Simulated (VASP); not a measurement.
Set up this calculation in VASP 6.6.1, as the native input.

| Item | Value |
| --- | --- |
| Task | single point |
| Functional | LDA |
| Potentials or basis | VASP PAW LDA potentials, release 64 (Nb_sv, Cd) |
| Cutoff | 520 eV |
| k mesh | 9 × 9 × 9 |
| Occupations | fermi-dirac, width 0.08 eV |
| Spin | no spin polarisation |
| Dipole correction | no |
| Further INCAR settings | ALGO = Normal; EDIFF = 1e-06; NBANDS = 32 |

The structure of NbCd3 lies in POSCAR:

```
NbCd3
1.0
    4.1580335573      0.0000000000      0.0000000000
    0.0000000000      4.1580335573      0.0000000000
    0.0000000000      0.0000000000      4.1580335573
Nb Cd
1 3
Direct
    0.0000000000      0.0000000000      0.0000000000
    0.0000000000      0.5000000000      0.5000000000
    0.5000000000      0.0000000000      0.5000000000
    0.5000000000      0.5000000000      0.0000000000
```

These files were run (other wordings do the same):

INCAR

```
SYSTEM = NbCd3
PREC     = Accurate       ! precision mode
ENCUT    = 520            ! plane-wave cutoff, eV
EDIFF    = 1E-6           ! SCF threshold, eV
ISMEAR   = -1             ! smearing method
SIGMA    = 0.08           ! smearing width, eV
LREAL    = .False.        ! projectors in reciprocal space
LASPH    = .True.         ! aspherical terms in the spheres
NELM     = 100            ! most SCF steps
ALGO     = Normal         ! electronic algorithm
ISIF     = 2              ! what is computed and relaxed
LWAVE    = .False.        ! write WAVECAR
LCHARG   = .True.         ! write CHGCAR
GGA      = CA             ! functional
LELF     = .True.         ! ELF
LVHAR    = .True.       
NBANDS   = 32             ! bands
```

KPOINTS

```
Automatic mesh
0
Gamma
  9 9 9
  0 0 0
```

Potentials or basis: VASP PAW LDA potentials, release 64 (Nb_sv, Cd).

Run with:

```bash
$ cat potpaw_LDA.64/Nb_sv/POTCAR potpaw_LDA.64/Cd/POTCAR > POTCAR
$ mpirun -np 1 vasp_std > vasp.out
```

It gave:

```json
{"Pressure": "3.5 GPa", "Band gap on the k mesh": "zero (an odd number of electrons rules out a gap without spin polarisation)"}
```

Caveat: the cell stands under pressure.

Wall time 70 s on 1 thread of AMD EPYC 7R43 64-Core Processor (Zen 3), on a shared host, peak memory 0.16 GiB.
